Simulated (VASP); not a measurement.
# Mg3S2 (P6/mmm) in VASP: a series of runs

The runs below take Mg3S2 through relaxation of cell and atoms, single point, with PBE.

Program: VASP 6.6.1. These are calculated values, not measurements. Logs are shortened: lines on timing, memory, paths and dates and some standing lists are left out, and cuts for length are marked.

## (1) The cell of the first run

The structure is hexagonal, space group P6/mmm (No. 191). The conventional cell has a = 5.665 Å, b = 5.665 Å, c = 3.608 Å, α = 90.00°, β = 90.00°, γ = 120.00°. Within 2.4 Å of Mg (site symmetry -6m2) lie 2 S at 1.80 Å. Within 4.3 Å of Mg (site symmetry 6/mmm) lie 8 Mg at 3.27 to 3.61 Å and 12 S at 3.74 Å. S (site symmetry -6m2) has 2 Mg at 1.80 Å within 2.4 Å.

The cell was generated, and may not be a known phase.

## (2) Relaxation of cell and atoms, PBE

INCAR reads:

```
  PREC = Accurate
  ENCUT = 600
  EDIFF = 1E-7
  ISMEAR = 0
  SIGMA = 0.2
  LREAL = False
  LASPH = True
  NELM = 120
  ALGO = Normal
  ISIF = 3
  LWAVE = False
  LCHARG = False
  GGA = PE
  IBRION = 2
  NSW = 36
  EDIFFG = -0.08
  GGA_COMPAT = False
  NELMIN = 4
```

KPOINTS reads:

```
Automatic mesh
0
Gamma
  3 3 5
```

POSCAR reads:

```
Mg3S2
1.0
    5.6646881200      0.0000000000      0.0000000000
   -2.8323440600      4.9057638200      0.0000000000
    0.0000000000      0.0000000000      3.6079678500
Mg S
3 2
Direct
    0.3333333300      0.6666666700      0.5000000000
    0.6666666700      0.3333333300      0.5000000000
    0.0000000000      0.0000000000      0.5000000000
    0.3333333300      0.6666666700      0.0000000000
    0.6666666700      0.3333333300      0.0000000000
```

Potentials or basis: VASP PAW PBE potentials, release 64 (Mg, S).

Run with:

```sh
$ cat potpaw_PBE.64/Mg/POTCAR potpaw_PBE.64/S/POTCAR > POTCAR
$ mpirun -np 1 vasp_std > vasp.out
```

OUTCAR:

```text
PREC = Accurate
   ENCUT = 600
   EDIFF = 1E-7
   ISMEAR = 0
   LREAL = False
   LASPH = True
   NELM = 120
   ISIF = 3
   GGA = PE
   IBRION = 2
   NSW = 36
   EDIFFG = -0.08
   NELMIN = 4

 ion  position               nearest neighbor table
   1  0.333  0.667  0.500-   4 1.80   4 1.80   3 3.27   2 3.27   2 3.27   3 3.27   3 3.27   2 3.27

   2  0.667  0.333  0.500-   5 1.80   5 1.80   3 3.27   1 3.27   1 3.27   3 3.27   3 3.27   1 3.27

   3  0.000  0.000  0.500-   1 3.27   2 3.27   2 3.27   1 3.27   2 3.27   1 3.27
   4  0.333  0.667  0.000-   1 1.80   1 1.80
   5  0.667  0.333  0.000-   2 1.80   2 1.80

  LATTYP: Found a hexagonal cell.
 ALAT       =     5.6646881200
 C/A-ratio  =     0.6369225937

  Lattice vectors:

 A1 = (   5.6646881200,   0.0000000000,   0.0000000000)
 A2 = (  -2.8323440600,   4.9057638200,   0.0000000000)
 A3 = (   0.0000000000,   0.0000000000,   3.6079678500)

Analysis of symmetry for initial positions (statically):
=====================================================================
 Subroutine PRICEL returns:
 Original cell was already a primitive cell.

 Routine SETGRP: Setting up the symmetry group for a
 hexagonal supercell.

 Subroutine GETGRP returns: Found 24 space group operations
 (whereof 24 operations were pure point group operations)
 out of a pool of 24 trial point group operations.

The static configuration has the point symmetry D_6h.

Analysis of symmetry for dynamics (positions and initial velocities):
=====================================================================
 Subroutine PRICEL returns:
 Original cell was already a primitive cell.

 Routine SETGRP: Setting up the symmetry group for a
 hexagonal supercell.

 Subroutine GETGRP returns: Found 24 space group operations
 (whereof 24 operations were pure point group operations)
 out of a pool of 24 trial point group operations.

The dynamic configuration has the point symmetry D_6h.

 Subroutine INISYM returns: Found 24 space group operations
 (whereof 24 operations are pure point group operations),
 and found     1 'primitive' translations

----------------------------------------------------------------------------------------

                                     Primitive cell

  volume of cell :     100.2641

  direct lattice vectors                    reciprocal lattice vectors
     5.664688120  0.000000000  0.000000000     0.176532225  0.101920928  0.000000000
    -2.832344060  4.905763820  0.000000000     0.000000000  0.203841856  0.000000000
     0.000000000  0.000000000  3.607967850     0.000000000  0.000000000  0.277164332

  length of vectors
     5.664688120  5.664688123  3.607967850     0.203841856  0.203841856  0.277164332

  position of ions in fractional coordinates (direct lattice)
     0.333333330  0.666666670  0.500000000
     0.666666670  0.333333330  0.500000000
     0.000000000  0.000000000  0.500000000
     0.333333330  0.666666670  0.000000000
     0.666666670  0.333333330  0.000000000

  ion indices of the primitive-cell ions
   primitive index   ion index
                 1           1
                 2           2
                 3           3
                 4           4
                 5           5

----------------------------------------------------------------------------------------

 KPOINTS: Automatic mesh

Automatic generation of k-mesh.
 Grid dimensions read from file:
 generate k-points for:    3    3    5

 Generating k-lattice:

  Cartesian coordinates                     Fractional coordinates (reciprocal lattice)
     0.058844075  0.033973643  0.000000000     0.333333333  0.000000000  0.000000000
     0.000000000  0.067947285  0.000000000     0.000000000  0.333333333  0.000000000
     0.000000000  0.000000000  0.055432866     0.000000000  0.000000000  0.200000000

  Length of vectors
     0.067947285  0.067947285  0.055432866

  Shift w.r.t. Gamma in fractional coordinates (k-lattice)
     0.000000000  0.000000000  0.000000000

 Subroutine IBZKPT returns following result:
 ===========================================

 Found      9 irreducible k-points:

 Following reciprocal coordinates:
            Coordinates               Weight
  0.000000  0.000000  0.000000      1.000000
  0.333333 -0.000000  0.000000      6.000000
  0.333333  0.333333  0.000000      2.000000
  0.000000  0.000000  0.200000      2.000000
  0.333333 -0.000000  0.200000     12.000000
  0.333333  0.333333  0.200000      4.000000
  0.000000  0.000000  0.400000      2.000000
  0.333333 -0.000000  0.400000     12.000000
  0.333333  0.333333  0.400000      4.000000
   k-points           NKPTS =      9   k-points in BZ     NKDIM =      9   number of bands    NBANDS=     13
   number of dos      NEDOS =    301   number of ions     NIONS =      5
   total plane-waves  NPLWV =  69120
   dimension x,y,z NGX =    48 NGY =   48 NGZ =   30
   dimension x,y,z NGXF=    96 NGYF=   96 NGZF=   60
   ions per type =               3   2
   NGX,Y,Z   is equivalent  to a cutoff of  14.09, 14.09, 13.82 a.u.
   NGXF,Y,Z  is equivalent  to a cutoff of  28.17, 28.17, 27.65 a.u.
 SYSTEM =  unknown system
   PREC   = accura    normal or accurate (medium, high low for compatibility)
   ISTART =      0    job   : 0-new  1-cont  2-samecut
   ICHARG =      2    charge: 1-file 2-atom 10-const
   ISPIN  =      1    spin polarized calculation?
   LNONCOLLINEAR =      F non collinear calculations
   LSORBIT =      F    spin-orbit coupling
   LASPH  =      T    aspherical Exc in radial PAW
   ENCUT  =  600.0 eV  44.10 Ry    6.64 a.u.  11.31 11.31  7.21*2*pi/ulx,y,z
   NELM   =    120;   NELMIN=  4; NELMDL= -5     # of ELM steps
   EDIFF  = 0.1E-06   stopping-criterion for ELM
   LREAL  =      F    real-space projection
   EDIFFG = -.8E-01   stopping-criterion for IOM
   NSW    =     36    number of steps for IOM
   IBRION =      2    ionic relax: 0-MD 1-quasi-New 2-CG
   NFREE  =      1    steps in history (QN), initial steepest desc. (CG)
   ISIF   =      3    stress and relaxation
   ISYM   =      2    0-nonsym 1-usesym 2-fastsym
   POTIM  = 0.5000    time-step for ionic-motion
   TEBEG  =    0.0;   TEEND  =   0.0 temperature during run
   PSTRESS=    0.0 pullay stress
   NELECT =      18.0000    total number of electrons
   NUPDOWN=      -1.0000    fix difference up-down
   EMIN   =  10.00;   EMAX   =-10.00  energy-range for DOS
   EFERMI =   0.00;   METHOD = LEGACY
   ISMEAR =     0;   SIGMA  =   0.20  broadening in eV -4-tet -1-fermi 0-gaus
   EFERMI_NEDOS =   21; number of points for ismear=-14 and -15
   IALGO  =     38    algorithm
   IMIX   =      4    mixing-type and parameters
     AMIX     =   0.40;   BMIX     =  1.00
     AMIX_MAG =   1.60;   BMIX_MAG =  1.00
  volume/ion in A,a.u.               =      20.05       135.32
  Fermi-wavevector in a.u.,A,eV,Ry     =   0.923529  1.745217 11.604490  0.852906
  Thomas-Fermi vector in A             =   2.049176
   LORBIT       =      0    0 simple, 1 ext, 2 COOP (PROOUT), +10 PAW based schemes
   GGA     = PE    functional components
   LHFCALC =     F    Hartree Fock is set to
   AEXX    =    0.0000 exact exchange contribution
   IVDW    =     0    specifies the selected vdW correction
   LEPSILON=     F    determine dielectric tensor
   LRPA    =     F    only Hartree local field effects (RPA)
 conjugate gradient relaxation of ions
 non-spin polarized calculation
 Gauss-broadening in eV      SIGMA  =   0.20
  energy-cutoff  :      600.00
  volume of cell :      100.26
 maximum number of plane-waves:      3375
 NGX is ok and might be reduce to    48

--------------------------------------- Ionic step        1  -------------------------------------------

 number of electron      18.0000000 magnetization

 Free energy of the ion-electron system (eV)
  ---------------------------------------------------
  ext. energy  EPLUGINS =         0.00000000
  ---------------------------------------------------
  free energy    TOTEN  =        -3.79944977 eV

  energy without entropy =       -3.79816043  energy(sigma->0) =       -3.79880510

------------------------ aborting loop because EDIFF is reached ----------------------------------------

  FORCE on cell =-STRESS in cart. coord.  units (eV):
  Direction    XX          YY          ZZ          XY          YZ          ZX
  --------------------------------------------------------------------------------------
  -------------------------------------------------------------------------------------
  Total        5.8969327      5.8969327     92.8789360      0.0000000      0.0000000      0.0000000
  in kB       94.2304913     94.2304914   1484.1661260      0.0000000      0.0000000      0.0000000
  external PRESSURE =     557.5423696 kB  Pullay stress =       0.0000000 kB
[... 98 lines left out ...]
  FREE ENERGIE OF THE ION-ELECTRON SYSTEM (eV)
  ---------------------------------------------------
  free  energy   TOTEN  =        -9.0798488289 eV

  energy  without entropy=       -8.9694683884  energy(sigma->0) =       -9.02465861

[... ionic steps 4 to 11 ...]

--------------------------------------- Ionic step       12  -------------------------------------------

 number of electron      17.9999997 magnetization

------------------------ aborting loop because EDIFF is reached ----------------------------------------

  FORCE on cell =-STRESS in cart. coord.  units (eV):
  Direction    XX          YY          ZZ          XY          YZ          ZX
  --------------------------------------------------------------------------------------
  -------------------------------------------------------------------------------------
  Total       -0.0936418     -0.0936418     -2.0979145      0.0000000     -0.0000000      0.0000000
  in kB       -0.7754662     -0.7754662    -17.3732393      0.0000000     -0.0000000      0.0000000
  external PRESSURE =      -6.3080572 kB  Pullay stress =       0.0000000 kB
[... 24 lines left out ...]
  energy  without entropy=      -12.9837730874  energy(sigma->0) =      -12.98382031

--------------------------------------- Ionic step       13  -------------------------------------------

 number of electron      17.9999997 magnetization

 E-fermi :   0.1461     XC(G=0):  -6.6014

 val. band max:       -0.4645640585   @ k =   0.0000   0.0000   0.4000
 cond. band min:       0.7557555566   @ k =   0.3333  -0.0000   0.0000
 fundamental gap:      1.2203196151
 Fermi energy:         0.1460653789

 k-point     1 :       0.0000    0.0000    0.0000
  band No.  band energies     occupation
      1     -12.0684      2.00000
      2     -11.8608      2.00000
      3      -3.0973      2.00000
      4      -2.8875      2.00000
      5      -2.3688      2.00000
      6      -2.3688      2.00000
      7      -1.7985      2.00000
      8      -1.5881      2.00000
      9      -1.5881      2.00000
     10       1.6817      0.00000
     11       2.3795      0.00000
     12       2.3795      0.00000
     13       4.4575      0.00000
[... 162 lines left out ...]
  energy  without entropy=      -12.7794944235  energy(sigma->0) =      -12.77949583

--------------------------------------- Ionic step       14  -------------------------------------------

 number of electron      17.9999993 magnetization

 Free energy of the ion-electron system (eV)
  ---------------------------------------------------
  ext. energy  EPLUGINS =         0.00000000
  ---------------------------------------------------
  free energy    TOTEN  =       -12.99367535 eV

  energy without entropy =      -12.99363425  energy(sigma->0) =      -12.99365480

 E-fermi :  -0.0652     XC(G=0):  -6.6034

 val. band max:       -0.6144166144   @ k =   0.3333  -0.0000   0.2000
 cond. band min:       0.4500106826   @ k =   0.3333  -0.0000   0.0000
 fundamental gap:      1.0644272970
 Fermi energy:        -0.0651906610

 k-point     1 :       0.0000    0.0000    0.0000
  band No.  band energies     occupation
      1     -11.8874      2.00000
      2     -11.6556      2.00000
      3      -3.1086      2.00000
      4      -2.8512      2.00000
      5      -2.2348      2.00000
      6      -2.2348      2.00000
      7      -1.9392      2.00000
      8      -1.4149      2.00000
      9      -1.4149      2.00000
     10       1.3404      0.00000
     11       2.3084      0.00000
     12       2.3084      0.00000
     13       4.0406      0.00000
[... 158 lines left out ...]
  FREE ENERGIE OF THE ION-ELECTRON SYSTEM (eV)
  ---------------------------------------------------
  free  energy   TOTEN  =       -12.9936753455 eV

  energy  without entropy=      -12.9936342543  energy(sigma->0) =      -12.99365480

 reached required accuracy - stopping structural energy minimisation
```

It took 4.9 min on 1 thread of Intel Xeon 8481C, shared host; peak memory 0.26 GiB.

Results:

| Property | Result |
| --- | --- |
| Free energy | -12.9937 eV |
| Relaxed volume | 38.56 Å³/atom |
| Relaxed cell | a = 7.058 Å, b = 7.058 Å, c = 4.469 Å, α = 90.00°, β = 90.00°, γ = 120.00° |
| Space group after relaxing (to 0.1 Å) | P6/mmm (No. 191) |
| Energy gained by relaxing | 1838.8 meV/atom |
| Ionic steps | 14 |
| Pressure after relaxing | -0.1 GPa |
| Band gap on the k mesh | 1.06 eV (least direct gap 1.15 eV) |

The path:
| step | energy change (eV) | largest force (eV/Å) | pressure (GPa) | volume (Å³) |
| --- | --- | --- | --- | --- |
| 1 | 0.0000 | 0.0000 | 55.75 | 100.26 |
| 2 | -4.5019 | 0.0000 | -6.21 | 212.36 |
| 3 | -5.2804 | 0.0000 | -6.25 | 197.63 |
| 4 | -5.9722 | 0.0000 | -6.24 | 185.27 |
| 5 | -8.5146 | 0.0000 | -1.93 | 141.13 |
| 6 | -8.1256 | 0.0000 | 11.43 | 120.29 |
| 7 | -8.7052 | 0.0000 | 0.25 | 135.16 |
| 8 | -8.7396 | 0.0000 | 2.36 | 131.01 |
| 9 | -8.7410 | 0.0000 | 1.99 | 131.65 |
| 10 | -8.8528 | 0.0000 | 1.34 | 137.34 |
| 11 | -9.0806 | 0.0000 | -0.01 | 155.08 |
| 12 | -9.1844 | 0.0000 | -0.63 | 193.47 |
| 13 | -8.9800 | 0.0000 | 3.06 | 189.54 |
| 14 | -9.1942 | 0.0000 | -0.08 | 192.81 |

Final structure:
```yaml
crystal:
  lattice:
    - [7.05826, 0.00000, 0.00000]
    - [-3.52913, 6.11263, 0.00000]
    - [0.00000, 0.00000, 4.46890]
  atoms:
    - { symbol: Mg, position: [0.33333, 0.66667, 0.50000] }
    - { symbol: Mg, position: [0.66667, 0.33333, 0.50000] }
    - { symbol: Mg, position: [0.00000, 0.00000, 0.50000] }
    - { symbol: S, position: [0.33333, 0.66667, 0.00000] }
    - { symbol: S, position: [0.66667, 0.33333, 0.00000] }
```

Caveat: the k points lie up to 0.34 Å⁻¹ apart in the final cell; the volume moved by over 15 % at a fixed basis, so the end points are rough.

(Part 1 of 2 ends here.)
